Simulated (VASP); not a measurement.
# Ta2NbN3 (I4/mmm) in VASP: further runs

Runs on Ta2NbN3. Level: PBE. Tasks: single point.

Program: VASP 6.6.1. These are calculated values, not measurements. Logs are shortened: lines on timing, memory, paths and dates and some standing lists are left out, and cuts for length are marked.

## Step 1: The cell of the first run

It takes space group I4/mmm (No. 139, tetragonal). The conventional cell has a = 4.293 Å, b = 4.293 Å, c = 8.344 Å, α = 90.00°, β = 90.00°, γ = 90.00°. Ta (site symmetry -4m2) has 2 N at 2.09 Å within 2.8 Å. Nb (site symmetry 4/mmm) has 4 N at 2.15 Å within 2.8 Å. Within 2.8 Å of N (site symmetry mmm) lie 2 Ta at 2.09 Å and 2 Nb at 2.15 Å and 2 N at 2.15 Å. Within 2.8 Å of N (site symmetry 4/mmm) lie 4 N at 2.15 Å.

The cell was generated, and may not be a known phase.

## Step 2: Single point, PBE

File INCAR:

```
ALGO = Normal
EDIFF = 1E-6
ENCUT = 600
GGA = PE
GGA_COMPAT = F
ISIF = 2
ISMEAR = 0
LASPH = T
LCHARG = F
LREAL = F
LWAVE = F
NBANDS = 34
NELM = 120
PREC = Accurate
SIGMA = 0.15
```

File KPOINTS:

```
k-points
0
Gamma
  3 3 3
```

File POSCAR:

```
Ta2NbN3
1.0
   -2.1465055921      2.1465055921      4.1721184468
    2.1465055921     -2.1465055921      4.1721184468
    2.1465055921      2.1465055921     -4.1721184468
Ta Nb N
2 1 3
Direct
    0.7500000000      0.2500000000      0.5000000000
    0.2500000000      0.7500000000      0.5000000000
    0.5000000000      0.5000000000      0.0000000000
    0.5000000000      0.0000000000      0.5000000000
    0.0000000000      0.5000000000      0.5000000000
    0.0000000000      0.0000000000      0.0000000000
```

Potentials or basis: VASP PAW PBE potentials, release 64 (Ta_pv, Nb_sv, N).

The run is started by

```
$ cat potpaw_PBE.64/Ta_pv/POTCAR potpaw_PBE.64/Nb_sv/POTCAR potpaw_PBE.64/N/POTCAR > POTCAR
$ mpirun -np 1 vasp_std > vasp.out
```

OUTCAR:

```text
EDIFF = 1E-6
   ENCUT = 600
   GGA = PE
   ISIF = 2
   ISMEAR = 0
   LASPH = T
   LREAL = F
   NELM = 120
   PREC = Accurate

 ion  position               nearest neighbor table
   1  0.750  0.250  0.500-   4 2.09   5 2.09   3 2.99   3 2.99   3 2.99   3 2.99   2 3.04   2 3.04
                             2 3.04   2 3.04
   2  0.250  0.750  0.500-   4 2.09   5 2.09   3 2.99   3 2.99   3 2.99   3 2.99   1 3.04   1 3.04
                             1 3.04   1 3.04
   3  0.500  0.500  0.000-   4 2.15   5 2.15   4 2.15   5 2.15   2 2.99   2 2.99   1 2.99   1 2.99
                             1 2.99   2 2.99   1 2.99   2 2.99
   4  0.500  0.000  0.500-   1 2.09   2 2.09   3 2.15   3 2.15
   5  0.000  0.500  0.500-   1 2.09   2 2.09   3 2.15   3 2.15
   6  0.000  0.000  0.000-

  LATTYP: Found a body centered tetragonal cell.
 ALAT       =     4.2930111842
 C/A-ratio  =     1.9436792814

  Lattice vectors:

 A1 = (  -2.1465055921,   2.1465055921,   4.1721184468)
 A2 = (   2.1465055921,  -2.1465055921,   4.1721184468)
 A3 = (   2.1465055921,   2.1465055921,  -4.1721184468)

Analysis of symmetry for initial positions (statically):
=====================================================================
 Subroutine PRICEL returns:
 Original cell was already a primitive cell.

 Routine SETGRP: Setting up the symmetry group for a
 body centered tetragonal supercell.

 Subroutine GETGRP returns: Found 16 space group operations
 (whereof 16 operations were pure point group operations)
 out of a pool of 16 trial point group operations.

The static configuration has the point symmetry D_4h.

Analysis of symmetry for dynamics (positions and initial velocities):
=====================================================================
 Subroutine PRICEL returns:
 Original cell was already a primitive cell.

 Routine SETGRP: Setting up the symmetry group for a
 body centered tetragonal supercell.

 Subroutine GETGRP returns: Found 16 space group operations
 (whereof 16 operations were pure point group operations)
 out of a pool of 16 trial point group operations.

The dynamic configuration has the point symmetry D_4h.

 Subroutine INISYM returns: Found 16 space group operations
 (whereof 16 operations are pure point group operations),
 and found     1 'primitive' translations

----------------------------------------------------------------------------------------

                                     Primitive cell

  volume of cell :      76.8919

  direct lattice vectors                    reciprocal lattice vectors
    -2.146505592  2.146505592  4.172118447     0.000000000  0.232936733  0.119843194
     2.146505592 -2.146505592  4.172118447     0.232936733  0.000000000  0.119843194
     2.146505592  2.146505592 -4.172118447     0.232936733  0.232936733  0.000000000

  length of vectors
     5.159607044  5.159607044  5.159607044     0.261957845  0.261957845  0.329422287

  position of ions in fractional coordinates (direct lattice)
     0.750000000  0.250000000  0.500000000
     0.250000000  0.750000000  0.500000000
     0.500000000  0.500000000  0.000000000
     0.500000000  0.000000000  0.500000000
     0.000000000  0.500000000  0.500000000
     0.000000000  0.000000000  0.000000000

  ion indices of the primitive-cell ions
   primitive index   ion index
                 1           1
                 2           2
                 3           3
                 4           4
                 5           5
                 6           6

----------------------------------------------------------------------------------------

 KPOINTS: k-points

Automatic generation of k-mesh.
 Grid dimensions read from file:
 generate k-points for:    3    3    3

 Generating k-lattice:

  Cartesian coordinates                     Fractional coordinates (reciprocal lattice)
     0.000000000  0.077645578  0.039947731     0.333333333  0.000000000  0.000000000
     0.077645578  0.000000000  0.039947731     0.000000000  0.333333333  0.000000000
     0.077645578  0.077645578  0.000000000     0.000000000  0.000000000  0.333333333

  Length of vectors
     0.087319282  0.087319282  0.109807429

  Shift w.r.t. Gamma in fractional coordinates (k-lattice)
     0.000000000  0.000000000  0.000000000

 Subroutine IBZKPT returns following result:
 ===========================================

 Found      6 irreducible k-points:

 Following reciprocal coordinates:
            Coordinates               Weight
  0.000000  0.000000  0.000000      1.000000
  0.333333 -0.000000  0.000000      8.000000
  0.333333  0.333333  0.000000      8.000000
 -0.333333  0.333333  0.000000      4.000000
 -0.333333  0.333333  0.333333      4.000000
 -0.333333 -0.333333  0.333333      2.000000
   k-points           NKPTS =      6   k-points in BZ     NKDIM =      6   number of bands    NBANDS=     34
   number of dos      NEDOS =    301   number of ions     NIONS =      6
   total plane-waves  NPLWV =  74088
   dimension x,y,z NGX =    42 NGY =   42 NGZ =   42
   dimension x,y,z NGXF=    84 NGYF=   84 NGZF=   84
   ions per type =               2   1   3
   NGX,Y,Z   is equivalent  to a cutoff of  13.53, 13.53, 13.53 a.u.
   NGXF,Y,Z  is equivalent  to a cutoff of  27.07, 27.07, 27.07 a.u.
 SYSTEM =  unknown system
   PREC   = accura    normal or accurate (medium, high low for compatibility)
   ISTART =      0    job   : 0-new  1-cont  2-samecut
   ICHARG =      2    charge: 1-file 2-atom 10-const
   ISPIN  =      1    spin polarized calculation?
   LNONCOLLINEAR =      F non collinear calculations
   LSORBIT =      F    spin-orbit coupling
   LASPH  =      T    aspherical Exc in radial PAW
   ENCUT  =  600.0 eV  44.10 Ry    6.64 a.u.  10.31 10.31 10.31*2*pi/ulx,y,z
   NELM   =    120;   NELMIN=  2; NELMDL= -5     # of ELM steps
   EDIFF  = 0.1E-05   stopping-criterion for ELM
   LREAL  =      F    real-space projection
   EDIFFG = 0.1E-04   stopping-criterion for IOM
   NSW    =      0    number of steps for IOM
   IBRION =     -1    ionic relax: 0-MD 1-quasi-New 2-CG
   NFREE  =      0    steps in history (QN), initial steepest desc. (CG)
   ISIF   =      2    stress and relaxation
   ISYM   =      2    0-nonsym 1-usesym 2-fastsym
   POTIM  = 0.5000    time-step for ionic-motion
   TEBEG  =    0.0;   TEEND  =   0.0 temperature during run
   PSTRESS=    0.0 pullay stress
   NELECT =      50.0000    total number of electrons
   NUPDOWN=      -1.0000    fix difference up-down
   EMIN   =  10.00;   EMAX   =-10.00  energy-range for DOS
   EFERMI =   0.00;   METHOD = LEGACY
   ISMEAR =     0;   SIGMA  =   0.15  broadening in eV -4-tet -1-fermi 0-gaus
   EFERMI_NEDOS =   21; number of points for ismear=-14 and -15
   IALGO  =     38    algorithm
   IMIX   =      4    mixing-type and parameters
     AMIX     =   0.40;   BMIX     =  1.00
     AMIX_MAG =   1.60;   BMIX_MAG =  1.00
  volume/ion in A,a.u.               =      12.82        86.48
  Fermi-wavevector in a.u.,A,eV,Ry     =   1.418310  2.680218 27.369538  2.011604
  Thomas-Fermi vector in A             =   2.539449
   LORBIT       =      0    0 simple, 1 ext, 2 COOP (PROOUT), +10 PAW based schemes
   GGA     = PE    functional components
   LHFCALC =     F    Hartree Fock is set to
   AEXX    =    0.0000 exact exchange contribution
   IVDW    =     0    specifies the selected vdW correction
   LEPSILON=     F    determine dielectric tensor
   LRPA    =     F    only Hartree local field effects (RPA)
 non-spin polarized calculation
 Gauss-broadening in eV      SIGMA  =   0.15
  energy-cutoff  :      600.00
  volume of cell :       76.89
 maximum number of plane-waves:      2582
 NGX is ok and might be reduce to    42

 number of electron      49.9999998 magnetization

 Free energy of the ion-electron system (eV)
  ---------------------------------------------------
  ext. energy  EPLUGINS =         0.00000000
  ---------------------------------------------------
  free energy    TOTEN  =       -56.69986849 eV

  energy without entropy =      -56.66499516  energy(sigma->0) =      -56.68243182

 E-fermi :   7.4676     XC(G=0): -12.3820

 val. band max:        7.3903751803   @ k =  -0.3333   0.3333   0.0000
 cond. band min:       7.5614514277   @ k =  -0.3333   0.3333   0.0000
 fundamental gap:      0.1710762474
 Fermi energy:         7.4675513325

 k-point     1 :       0.0000    0.0000    0.0000
  band No.  band energies     occupation
      1     -47.7681      2.00000
      2     -27.4688      2.00000
      3     -27.4309      2.00000
      4     -27.4309      2.00000
      5     -27.3886      2.00000
      6     -27.0428      2.00000
[... 26 lines left out ...]
     33      10.6605      0.00000
     34      10.6605      0.00000

 k-point     2 :       0.3333   -0.0000    0.0000
  band No.  band energies     occupation
      1     -47.7677      2.00000
      2     -27.4471      2.00000
      3     -27.4120      2.00000
      4     -27.3476      2.00000
      5     -27.3374      2.00000
      6     -27.1468      2.00000
[... 26 lines left out ...]
     33      10.3947      0.00000
     34      10.7432      0.00000

 k-point     3 :       0.3333    0.3333    0.0000
  band No.  band energies     occupation
      1     -47.7673      2.00000
      2     -27.4800      2.00000
      3     -27.4615      2.00000
      4     -27.4008      2.00000
      5     -27.3854      2.00000
      6     -27.1120      2.00000
[... 26 lines left out ...]
     33      10.9043      0.00000
     34      11.2628      0.00000

 k-point     4 :      -0.3333    0.3333    0.0000
  band No.  band energies     occupation
      1     -47.7672      2.00000
      2     -27.4861      2.00000
      3     -27.4544      2.00000
      4     -27.4120      2.00000
      5     -27.3776      2.00000
      6     -27.1075      2.00000
[... 26 lines left out ...]
     33      10.9514      0.00000
     34      10.9881      0.00000

 k-point     5 :      -0.3333    0.3333    0.3333
  band No.  band energies     occupation
      1     -47.7680      2.00000
      2     -27.4772      2.00000
      3     -27.3722      2.00000
      4     -27.3473      2.00000
      5     -27.3469      2.00000
      6     -27.1512      2.00000
[... 26 lines left out ...]
     33      11.1287      0.00000
     34      11.1685      0.00000

 k-point     6 :      -0.3333   -0.3333    0.3333
  band No.  band energies     occupation
      1     -47.7686      2.00000
      2     -27.4820      2.00000
      3     -27.4422      2.00000
      4     -27.4422      2.00000
      5     -27.3568      2.00000
      6     -27.0370      2.00000
[... 26 lines left out ...]
     33      11.4449      0.00000
     34      11.9640      0.00000

------------------------ aborting loop because EDIFF is reached ----------------------------------------

  FORCE on cell =-STRESS in cart. coord.  units (eV):
  Direction    XX          YY          ZZ          XY          YZ          ZX
  --------------------------------------------------------------------------------------
  -------------------------------------------------------------------------------------
  Total       -0.2222025     -0.2222025      0.3988823      0.0000000     -0.0000000      0.0000000
  in kB       -4.6299767     -4.6299767      8.3114104      0.0000000     -0.0000000      0.0000000
  external PRESSURE =      -0.3161810 kB  Pullay stress =       0.0000000 kB

 VOLUME and BASIS-vectors are now :
 -----------------------------------------------------------------------------
  energy-cutoff  :      600.00
  volume of cell :       76.89
      direct lattice vectors                 reciprocal lattice vectors
    -2.146505592  2.146505592  4.172118447     0.000000000  0.232936733  0.119843194
     2.146505592 -2.146505592  4.172118447     0.232936733  0.000000000  0.119843194
     2.146505592  2.146505592 -4.172118447     0.232936733  0.232936733  0.000000000

 POSITION                                       TOTAL-FORCE (eV/Angst)
 -----------------------------------------------------------------------------------
      0.00000      2.14651      2.08606         0.000000     -0.000000      0.000000
      2.14651      0.00000      2.08606        -0.000000      0.000000     -0.000000
      0.00000      0.00000      4.17212         0.000000      0.000000      0.000000
      0.00000      2.14651      0.00000         0.000000      0.000000      0.000000
      2.14651      0.00000      0.00000         0.000000      0.000000      0.000000
      0.00000      0.00000      0.00000         0.000000      0.000000      0.000000
 -----------------------------------------------------------------------------------
    total drift:                               -0.000000      0.000000      0.000000

  FREE ENERGIE OF THE ION-ELECTRON SYSTEM (eV)
  ---------------------------------------------------
  free  energy   TOTEN  =       -56.6998684861 eV

  energy  without entropy=      -56.6649951639  energy(sigma->0) =      -56.68243182
```

It took 42 s on 1 thread of Intel Xeon 8481C, shared host; peak memory 0.26 GiB.

What came out:

| Item | Value |
| --- | --- |
| Free energy | -56.6999 eV |
| Pressure | 0.0 GPa |
| Band gap on the k mesh | zero (bands 25 and 26 overlap by 0.19 eV) |

Stress tensor (GPa, compression positive):
```
-0.46  0.00  0.00
 0.00 -0.46  0.00
 0.00  0.00  0.83
```

Caveat: the k points lie up to 0.55 Å⁻¹ apart; spin-orbit coupling is left out, which moves the levels of the heavy elements.

## Step 3: Single point, PBE

This run uses another cell than the first one, of 14.16 Å³/atom.

File INCAR:

```
SYSTEM = Ta2NbN3
  PREC = Accurate
  ENCUT = 600
  EDIFF = 1E-6
  ISMEAR = 0
  SIGMA = 0.15
  LREAL = .False.
  LASPH = .True.
  NELM = 120
  ALGO = Normal
  ISIF = 2
  LWAVE = .False.
  LCHARG = .True.
  GGA = PE
  LELF = .True.
  LVHAR = .True.
  NBANDS = 34
  GGA_COMPAT = .False.
```

File KPOINTS:

```
regular mesh
0
Gamma
  4 4 4
  0 0 0
```

File POSCAR:

```
Ta2NbN3
1.0
   -2.0221812753      2.0221812753      5.1953711403
    2.0221812753     -2.0221812753      5.1953711403
    2.0221812753      2.0221812753     -5.1953711403
Ta Nb N
2 1 3
Direct
    0.6879029486      0.6879029486      0.0000000000
    0.3120970514      0.3120970514      0.0000000000
    0.0000000000      0.0000000000      0.0000000000
    0.5000000000      0.0000000000      0.5000000000
    0.0000000000      0.5000000000      0.5000000000
    0.5000000000      0.5000000000      0.0000000000
```

Potentials or basis: VASP PAW PBE potentials, release 64 (Ta_pv, Nb_sv, N).

The run is started by

```
$ cat potpaw_PBE.64/Ta_pv/POTCAR potpaw_PBE.64/Nb_sv/POTCAR potpaw_PBE.64/N/POTCAR > POTCAR
$ mpirun -np 1 vasp_std > vasp.out
```

OUTCAR:

```text
SYSTEM = Ta2NbN3
   PREC = Accurate
   ENCUT = 600
   EDIFF = 1E-6
   ISMEAR = 0
   LREAL = .False.
   LASPH = .True.
   NELM = 120
   ISIF = 2
   GGA = PE

 ion  position               nearest neighbor table
   1  0.688  0.688  0.000-   6 1.95   2 3.14   2 3.14   2 3.14   2 3.14   3 3.24
   2  0.312  0.312  0.000-   6 1.95   1 3.14   1 3.14   1 3.14   1 3.14   3 3.24
   3  0.000  0.000  0.000-   4 2.02   5 2.02   5 2.02   4 2.02   1 3.24   2 3.24
   4  0.500  0.000  0.500-   3 2.02   3 2.02
   5  0.000  0.500  0.500-   3 2.02   3 2.02
   6  0.500  0.500  0.000-   1 1.95   2 1.95

[... 673 lines left out ...]
  -------------------------------------------------------------------------------------
  Total       -0.1725335     -0.1725335      0.2101063      0.0000000      0.0000000     -0.0000000
  in kB       -3.2528750     -3.2528750      3.9612566      0.0000000      0.0000000     -0.0000000
  external PRESSURE =      -0.8481645 kB  Pullay stress =       0.0000000 kB

 VOLUME and BASIS-vectors are now :
 -----------------------------------------------------------------------------
  energy-cutoff  :      600.00
  volume of cell :       84.98
      direct lattice vectors                 reciprocal lattice vectors
    -2.022181275  2.022181275  5.195371140     0.000000000  0.247257754  0.096239515
     2.022181275 -2.022181275  5.195371140     0.247257754  0.000000000  0.096239515
     2.022181275  2.022181275 -5.195371140     0.247257754  0.247257754  0.000000000

 POSITION                                       TOTAL-FORCE (eV/Angst)
 -----------------------------------------------------------------------------------
      0.00000      0.00000      7.14782         0.000000      0.000000      0.075235
      0.00000      0.00000      3.24292        -0.000000     -0.000000     -0.075235
      0.00000      0.00000      0.00000         0.000000      0.000000     -0.000000
      0.00000      2.02218      0.00000         0.000000      0.000000     -0.000000
      2.02218      0.00000      0.00000         0.000000      0.000000      0.000000
      0.00000      0.00000      5.19537         0.000000      0.000000     -0.000000
 -----------------------------------------------------------------------------------
    total drift:                               -0.000000     -0.000000      0.000000

  FREE ENERGIE OF THE ION-ELECTRON SYSTEM (eV)
  ---------------------------------------------------
  free  energy   TOTEN  =       -54.4804355143 eV

  energy  without entropy=      -54.4396799329  energy(sigma->0) =      -54.46005772
```

OSZICAR:

```text
N       E                     dE             d eps       ncg     rms          rms(c)
DAV:   1     0.522675179812E+03    0.52268E+03   -0.29073E+04   884   0.167E+03
DAV:   2    -0.201219793715E+02   -0.54280E+03   -0.51576E+03  1028   0.511E+02
DAV:   3    -0.617537795951E+02   -0.41632E+02   -0.39541E+02  1368   0.122E+02
DAV:   4    -0.638402748453E+02   -0.20865E+01   -0.20590E+01  1360   0.251E+01
DAV:   5    -0.639346052320E+02   -0.94330E-01   -0.94091E-01  1366   0.468E+00    0.270E+01
DAV:   6    -0.611623556672E+02    0.27722E+01   -0.10455E+02  1356   0.472E+01    0.181E+01
DAV:   7    -0.545477032250E+02    0.66147E+01   -0.29920E+01  1182   0.232E+01    0.883E+00
DAV:   8    -0.545950087389E+02   -0.47306E-01   -0.41331E+00  1196   0.109E+01    0.474E+00
DAV:   9    -0.544954675458E+02    0.99541E-01   -0.46921E-01  1296   0.480E+00    0.117E+00
DAV:  10    -0.544808567381E+02    0.14611E-01   -0.14449E-01  1414   0.197E+00    0.628E-01
DAV:  11    -0.544802868299E+02    0.56991E-03   -0.15066E-02  1204   0.750E-01    0.365E-01
DAV:  12    -0.544804770032E+02   -0.19017E-03   -0.40023E-03  1340   0.402E-01    0.965E-02
DAV:  13    -0.544804491912E+02    0.27812E-04   -0.32137E-04  1324   0.121E-01    0.375E-02
DAV:  14    -0.544804331363E+02    0.16055E-04   -0.13897E-04  1244   0.620E-02    0.149E-02
DAV:  15    -0.544804358047E+02   -0.26684E-05   -0.11539E-05  1084   0.242E-02    0.529E-03
DAV:  16    -0.544804355143E+02    0.29042E-06   -0.13628E-06   852   0.805E-03
   1 F= -.54480436E+02 E0= -.54460058E+02  d E =-.407556E-01
```

It took 77 s on 1 thread of Intel Xeon 8481C, shared host; peak memory 0.34 GiB.

What came out:

- Free energy: -54.4804 eV
- Pressure: -0.1 GPa
- Largest force: 0.075 eV/Å
- Band gap on the k mesh: zero (bands 25 and 26 overlap by 1.08 eV)

Forces in eV/Å, atoms in the order of the input:
```
Ta   0.000  0.000  0.075
Ta   0.000  0.000 -0.075
Nb   0.000  0.000  0.000
N    0.000  0.000  0.000
N    0.000  0.000  0.000
N    0.000  0.000  0.000
```

Levels at points of the mesh, in eV from the Fermi level:
| k point | band 22 | band 23 | band 24 | band 25 | band 26 | band 27 | band 28 | band 29 |
| --- | --- | --- | --- | --- | --- | --- | --- | --- |
| (0.00, 0.00, 0.00) | -1.45 | -0.43 | -0.43 | 0.09 | 0.24 | 0.24 | 0.61 | 0.83 |
| (0.50, 0.00, 0.00) | -2.05 | -1.73 | -1.69 | -0.70 | 0.20 | 1.11 | 1.15 | 1.26 |
| (0.50, 0.50, 0.00) | -2.72 | -1.93 | -1.88 | -0.85 | -0.12 | 1.06 | 1.80 | 1.81 |
| (0.50, 0.50, 0.50) | -1.83 | -1.30 | -1.30 | -0.83 | -0.69 | -0.61 | 0.95 | 0.95 |

Caveat: the k points lie up to 0.42 Å⁻¹ apart, too coarse for converged energies and pressures of a metal; spin-orbit coupling is left out, which moves the levels of the heavy elements.

The gap in the log of VASP goes by the Fermi energy; the results here count the filled bands.